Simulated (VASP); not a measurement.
# MgO (strained rocksalt), r²SCAN single-point calculation: the unnamed code's output and VASP's

```
Mg O
1.0
     0.00000    2.03910    2.03910
     2.03910    0.00000    2.03910
     2.03910    2.03910    0.00000
Mg O
1 1
Cartesian
  0.0000 0.0000 0.0000
  2.0391 2.0391 2.0391
```

The unnamed code printed

```
SCF 1 converged in 6 iterations: F = -2498.248797 eV  dr2 = 3.99e-8
  greatest PAW one-centre occupation: 1.000 electrons in one spin orbital (limit 2), on the Mg atom at site 0 (counted from 0), in its partial waves of l = 0
NSCF: frozen V_eff on 6 k-points
SCF converged after 6 iterations
Free energy (F): -2498.248797 eV
Harris-Foulkes:  -2498.248797 eV  (|F-HF|=2.86e-8)
Internal energy: -2498.248797 eV  (E = F + TS)
E sigma→0 (E₀):  -2498.248797 eV
Fermi energy:    8.969724 eV
--- Per-component energies (eV) ---
  E_band       = -291.446132
  E_kinetic    = 259.640885
  E_local      = -1543.393281  (includes V_loc(G=0)·N_el)
  E_nonlocal   = 142.745242
  E_hartree    = 534.507028
  E_xc         = -104.218022
  E_vxc        = -150.259013  (∫ρ·V_xc dr)
  E_paw        = -455.786459  (= ΣΔE_a)
  E_vpaw       = -78.780841  (= ΣTr[D̂ρ^β])
  E_aug_tail   = 0.000995  (compensation charges beyond the density's cutoff)
  E_vtau       = 9.588600  (kinetic-family band-sum trace: ∫τ·v_τ [+ j·A + Jᵃ·Aᵃ] dr)
  E_ewald      = -1331.687037
  E_core_change = -0.058149  (= ΣΔE_core)
  E_smearing   = -0.000000  (= −TS)
  E_closure    = 0.000000  (closes the sum)
  Σ components = -2498.248797   (vs F -2498.248797, Δ=0.00e0)
--- Forces (eV/Å), atoms counted from 1 ---
  atom   1  Mg    -0.00000000     0.00000000     0.00000000
  atom   2  O      0.00000000    -0.00000000    -0.00000000
  max |Σ_I F_I| component: 1.82e-29 eV/Å
--- Stress (GPa, compression-positive) ---
       18.379932       0.000000      -0.000000
        0.000000      18.379932      -0.000000
        0.000000      -0.000000      18.379932
  P = ⅓ Tr σ = 18.3799 GPa (183.799 kbar)
--- Band table (eV; the first three rows and the last of 47) ---
  k-point 0: bands = ["-65.6104", "-30.6793", "-30.6793", "-30.6793", "-9.7575", "8.9697", "8.9697", "8.9697", "15.6395", "26.3577", "26.3577", "26.3577"]
  k-point 1: bands = ["-65.6091", "-30.6917", "-30.6803", "-30.6803", "-9.6294", "8.3160", "8.8876", "8.8876", "16.2483", "25.0984", "26.6478", "26.6478"]
  k-point 2: bands = ["-65.6059", "-30.7241", "-30.6831", "-30.6831", "-9.2762", "6.9011", "8.6799", "8.6799", "17.4429", "23.6332", "27.2967", "27.2967"]
  k-point 46: bands = ["-65.5930", "-30.7614", "-30.7418", "-30.7236", "-7.8944", "5.2956", "6.1724", "7.0493", "21.5090", "23.1119", "23.2691", "27.5196"]
```

Datasets and cutoffs are each program's own. VASP's cell holds 8 valence electrons and the unnamed code's 16. The unnamed code's stress includes a Pulay correction; VASP's doesn't.

Problem. What does VASP give for the same cell and level of theory?

Solution. gap between bands v and c 6.65 eV; least direct gap 6.65 eV; pressure 17.2 GPa.

From OUTCAR

```
k-points           NKPTS =     47   k-points in BZ     NKDIM =     47   number of bands    NBANDS=     11

   NELECT =       8.0000    total number of electrons

   dimension x,y,z NGX =    24 NGY =   24 NGZ =   24
   dimension x,y,z NGXF=    48 NGYF=   48 NGZF=   48

  energy-cutoff  :      520.00
  volume of cell :       16.96
      direct lattice vectors                 reciprocal lattice vectors
     0.000000000  2.039102393  2.039102393    -0.245205931  0.245205931  0.245205931
     2.039102393  0.000000000  2.039102393     0.245205931 -0.245205931  0.245205931
     2.039102393  2.039102393  0.000000000     0.245205931  0.245205931 -0.245205931

 k-points in reciprocal lattice and weights: KPOINTS created by Atomic Simulation Env
   0.00000000  0.00000000  0.00000000       0.001
   0.10000000  0.00000000  0.00000000       0.008
   0.20000000  0.00000000  0.00000000       0.008
   0.30000000  0.00000000  0.00000000       0.008
   0.40000000  0.00000000  0.00000000       0.008
   0.50000000  0.00000000  0.00000000       0.004
   0.10000000  0.10000000  0.00000000       0.006
   0.20000000  0.10000000  0.00000000       0.024
   ...

 E-fermi :   3.7177

 k-point     1 :       0.0000    0.0000    0.0000
  band No.  band energies     occupation
      1     -15.1974      2.00000
      2       3.5275      2.00000
      3       3.5275      2.00000
      4       3.5275      2.00000
      5      10.1732      0.00000
      6      20.9282      0.00000
      7      20.9282      0.00000
      8      20.9282      0.00000
      9      25.3609      0.00000
     10      27.2397      0.00000
     11      27.2397      0.00000

 k-point     2 :       0.1000    0.0000    0.0000
  band No.  band energies     occupation
      1     -15.0750      2.00000
      2       2.8714      2.00000
      3       3.4454      2.00000
      4       3.4454      2.00000
      5      10.7839      0.00000
      6      19.6598      0.00000
      7      21.2185      0.00000
      8      21.2185      0.00000
      9      26.6479      0.00000
     10      26.6479      0.00000
     11      27.2253      0.00000

 k-point     3 :       0.2000    0.0000    0.0000
  band No.  band energies     occupation
      1     -14.7369      2.00000
      2       1.4528      2.00000
      3       3.2378      2.00000
      4       3.2378      2.00000
      5      11.9796      0.00000
      6      18.1855      0.00000
      7      21.8592      0.00000
      8      21.8592      0.00000
      9      26.0049      0.00000
     10      26.0049      0.00000
     11      28.8885      0.00000

 k-point     4 :       0.3000    0.0000    0.0000
  band No.  band energies     occupation
      1     -14.2778      2.00000
      2      -0.0250      2.00000
      3       2.9941      2.00000
      4       2.9941      2.00000
      5      12.8151      0.00000
      6      17.7561      0.00000
      7      22.1901      0.00000
      8      22.1901      0.00000
      9      26.4755      0.00000
     10      26.4755      0.00000
     11      28.3707      0.00000

 k-point     5 :       0.4000    0.0000    0.0000
  band No.  band energies     occupation
      1     -13.8633      2.00000
      2      -1.1249      2.00000
      3       2.8063      2.00000
      4       2.8063      2.00000
      5      13.0030      0.00000
      6      18.1984      0.00000
      7      22.0854      0.00000
      8      22.0854      0.00000
      9      27.7352      0.00000
     10      27.9159      0.00000
     11      27.9159      0.00000

 k-point     6 :       0.5000    0.0000    0.0000
  band No.  band energies     occupation
      1     -13.6921      2.00000
      2      -1.5353      2.00000
      3       2.7366      2.00000
      4       2.7366      2.00000
      5      12.9900      0.00000
      6      18.5146      0.00000
      7      21.9984      0.00000
      8      21.9984      0.00000
      9      27.4925      0.00000
     10      28.8112      0.00000
     11      28.8112      0.00000

 k-point     7 :       0.1000    0.1000    0.0000
  band No.  band energies     occupation
      1     -15.0354      2.00000
      2       2.8054      2.00000
      3       3.3528      2.00000
      4       3.3528      2.00000
      5      10.9883      0.00000
      6      19.1886      0.00000
      7      21.3974      0.00000
      8      21.3974      0.00000
      9      25.4885      0.00000
     10      27.5789      0.00000
     11      27.8394      0.00000

 k-point     8 :       0.2000    0.1000    0.0000
  band No.  band energies     occupation
      1     -14.7726      2.00000
      2       1.7635      2.00000
      3       3.1414      2.00000
      4       3.1650      2.00000
      5      12.0130      0.00000
      6      17.9183      0.00000
      7      21.8916      0.00000
      8      21.9816      0.00000
      9      24.3903      0.00000
     10      27.4932      0.00000
     11      29.9081      0.00000

 ...

  Total        1.8250099      1.8250099      1.8250099      0.0000000      0.0000000      0.0000000
  in kB      172.4363083    172.4363083    172.4363083      0.0000000      0.0000000      0.0000000
  external PRESSURE =     172.4363083 kB  Pullay stress =       0.0000000 kB

 POSITION                                       TOTAL-FORCE (eV/Angst)
 -----------------------------------------------------------------------------------
      0.00000      0.00000      0.00000         0.000000      0.000000      0.000000
      2.03910      2.03910      2.03910        -0.000000     -0.000000      0.000000
 -----------------------------------------------------------------------------------
    total drift:                               -0.000000     -0.000000      0.000000

  FREE ENERGIE OF THE ION-ELECTRON SYSTEM (eV)
  ---------------------------------------------------
  free  energy   TOTEN  =       -16.0840891615 eV

  energy  without entropy=      -16.0840891615  energy(sigma->0) =      -16.08408916
```

VASP's potentials hold 8 valence electrons a cell and the unnamed code's 16, so a difference between the two programs can come from the potentials and not from the codes.

The r2SCAN single point behind this (2 atoms in its input) took 33 s of wall time on one MPI rank of Intel Xeon Platinum 8488C. The command was `mpirun -np 1 vasp_std`. The host was shared with other jobs.
